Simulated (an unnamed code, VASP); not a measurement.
One calculation of Sc2GeTe4, two programs

```
CELL_PARAMETERS angstrom
2.09604 1.21015 13.73034
-2.09604 1.21015 13.73034
0.00000 -2.42030 13.73034
ATOMIC_POSITIONS crystal
Sc 0.57838 0.57838 0.57838
Sc 0.42162 0.42162 0.42162
Ge 0.00000 0.00000 0.00000
Te 0.87528 0.87528 0.87528
Te 0.12472 0.12472 0.12472
Te 0.70872 0.70872 0.70872
Te 0.29128 0.29128 0.29128
```

Alike in both runs: functional PBE; k mesh 5 × 5 × 5; occupations gaussian, width 0.2 eV; no spin polarisation.

The unnamed code relaxed the structure, and its values are those at the end. VASP's run is a single point on that final structure, the one shown.

|  | VASP | unnamed code |
| --- | --- | --- |
| version | VASP 6.6.1 | unnamed code |
| potentials or method | VASP PAW PBE potentials, release 64 (Sc_sv, Ge_d, Te) | scalar-relativistic, plane waves, PAW |
| plane-wave cutoff (eV) | 520 | 420 |
| valence electrons in the cell | 60 | 100 |

The unnamed code gave:

```
gap on the k mesh at the Fermi level (eV) : 0.86
least direct gap on the mesh (eV)         : 1.17
pressure (GPa)                            : 0.3
rms of the force components (eV/Å)        : 0.011
```

Q: What did VASP give for the same quantities?

A: gap on the k mesh at the Fermi level (eV): 0.85; least direct gap on the mesh (eV): 1.16; pressure (GPa): 0.3; rms of the force components (eV/Å): 0.009.

VASP's potentials hold 60 valence electrons a cell and the unnamed code's 100, so a difference there can come from the potentials and not from the codes.

Neither program's run includes spin-orbit coupling.

How long it took:

- unnamed code: 68 s of wall time on 1 thread of an Arm Neoverse V1, started by `dft run input.yaml --threads 1 --pin off --max-ram 2560MiB --backend cpu --events-out ev --progress --plain --runs-dir out`.

Each run was timed once on a shared host, so it is rough. The unnamed code's time covers its whole relaxation, of 5 steps. The unnamed code was a development build.
